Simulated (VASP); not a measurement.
Input of a VASP 6.6.1 run:

INCAR

```
  PREC = Accurate
  ENCUT = 520
  EDIFF = 1E-6
  ISMEAR = 0
  SIGMA = 0.05
  LREAL = False
  LASPH = True
  NELM = 120
  ALGO = Normal
  ISIF = 2
  LWAVE = False
  LCHARG = True
  LDIPOL = True
  IDIPOL = 3
  DIPOL = 0.5 0.5 0.374
  GGA = PE
  IVDW = 12
  LELF = True
  LVHAR = True
  LVACPOTAV = True
  NBANDS = 26
  GGA_COMPAT = False
  NELMDL = -8
```

File KPOINTS:

```
regular mesh
0
Gamma
  9 9 1
```

The input POSCAR:

```
GaN
1.0
    3.2065727982      0.0000000000      0.0000000000
   -1.6032863991      2.7769735023      0.0000000000
    0.0000000000      0.0000000000     17.5000000000
Ga N
2 2
Direct
    0.3333333333      0.6666666667      0.2571428571
    0.6666666667      1.3333333333      0.4914285714
    0.6666666667      0.3333333333      0.2571428571
    0.3333333333      1.6666666667      0.4914285714
```

Potentials or basis: VASP PAW PBE potentials, release 64 (Ga_d, N).

The run is started by

```console
$ cat potpaw_PBE.64/Ga_d/POTCAR potpaw_PBE.64/N/POTCAR > POTCAR
$ mpirun -np 1 vasp_std > vasp.out
```

(1) Estimate the dispersion energy per atom.

(2) Estimate the band gap on the k mesh.

## Answers

(1) -0.118 eV.

(2) 1.93 eV (least direct gap 2.20 eV).

Timing: the PBE+D3(BJ) single point behind this (4 atoms in its input) needed 2.6 min of wall time on one MPI rank of Intel Xeon 8259CL. The host was shared with other jobs.
